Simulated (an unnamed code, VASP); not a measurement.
**Sb5Ru3: VASP beside the unnamed code**

Contents of INCAR:

```
  PREC = Accurate
  ENCUT = 600
  EDIFF = 1E-6
  ISMEAR = 0
  SIGMA = 0.1
  LREAL = False
  LASPH = True
  NELM = 100
  ALGO = Fast
  ISIF = 3
  LWAVE = False
  LCHARG = False
  GGA = PE
  IBRION = 2
  NSW = 100
  EDIFFG = -0.01
```

The input KPOINTS:

```
Automatic mesh
0
Gamma
  8 8 8
```

File POSCAR:

```
Sb5Ru3
1.0
    5.5793258219      0.0000000000      0.0000000000
    0.0000000000      5.5793258219      0.0000000000
    0.0000000000      0.0000000000      5.5793258219
Sb Ru
5 3
Direct
    0.0000000000      0.5000000000      0.5000000000
    0.5000000000      0.0000000000      0.5000000000
    0.5000000000      0.5000000000      0.0000000000
    0.5000000000      0.5000000000      0.5000000000
    0.0000000000      0.0000000000      0.0000000000
    0.5000000000      0.0000000000      0.0000000000
    0.0000000000      0.5000000000      0.0000000000
    0.0000000000      0.0000000000      0.5000000000
```

Input for the unnamed code:

```yaml
crystal:
  lattice:
    - [5.5793258219, 0.0, 0.0]
    - [0.0, 5.5793258219, 0.0]
    - [0.0, 0.0, 5.5793258219]
  atoms:
    - { symbol: Sb, position: [0.0, 0.5, 0.5] }
    - { symbol: Sb, position: [0.5, 0.0, 0.5] }
    - { symbol: Sb, position: [0.5, 0.5, 0.0] }
    - { symbol: Sb, position: [0.5, 0.5, 0.5] }
    - { symbol: Sb, position: [0.0, 0.0, 0.0] }
    - { symbol: Ru, position: [0.5, 0.0, 0.0] }
    - { symbol: Ru, position: [0.0, 0.5, 0.0] }
    - { symbol: Ru, position: [0.0, 0.0, 0.5] }
basis:
  ecutwfc: 420
kpoints:
  mp_grid: { grid: [8, 8, 8] }
hamiltonian:
  xc: pbe
scf:
  occupations: { method: gaussian, width: 0.1 }
output:
  forces: true
  stress: true
  eigenvalues: true
  write_density: true
  write_potential: true
  elf: true
  volumetric_format: npy
relax:
  adjacent_minimum: "off"
  f_tol: 0.01
  max_steps: 80
  cell: { stress_tol: 0.05 }
```

Alike in both runs: task relaxation of cell and atoms; functional PBE; k mesh 8 × 8 × 8; occupations gaussian, width 0.1 eV; no spin polarisation.

|  | VASP | unnamed code |
| --- | --- | --- |
| version | VASP 6.6.1 | unnamed code |
| potentials or method | VASP PAW PBE potentials, release 64 (Sb, Ru_pv) | scalar-relativistic, plane waves, PAW |
| plane-wave cutoff (eV) | 600 | 420 |
| valence electrons in the cell | 67 | 123 |

|  | VASP | unnamed code | unnamed code less VASP |
| --- | --- | --- | --- |
| gap on the k mesh at the Fermi level, each at its own relaxed structure (eV) | none | none | - |
| relaxed volume (Å³/atom) | 21.78 | 21.80 | +0.021 |
| relaxed length of the cell vector where the two differ most in proportion (Å) | 5.585 | 5.587 | +0.0018 |

A gap of «none» marks a metal or a gap that the smearing closes. VASP's potentials hold 67 valence electrons a cell and the unnamed code's 123, so a difference there can come from the potentials and not from the codes.

Neither program's run includes spin-orbit coupling.

Run times:

|  | VASP | unnamed code |
| --- | --- | --- |
| wall time | not given | 97 s |
| run on | 1 core | 1 thread |
| processor | virtual AMD Turin | AMD EPYC 7B13 (Zen 3) |
| launch command | `mpirun -np 1 vasp_std > vasp.out` | `dft run input.yaml --threads 1 --pin off --max-ram 2560MiB --backend cpu --events-out ev --progress --plain --runs-dir out` |

Each run was timed once on a host shared with other jobs, which can slow it. The unnamed code's time covers its whole relaxation, of 4 steps. The unnamed code was a development build.
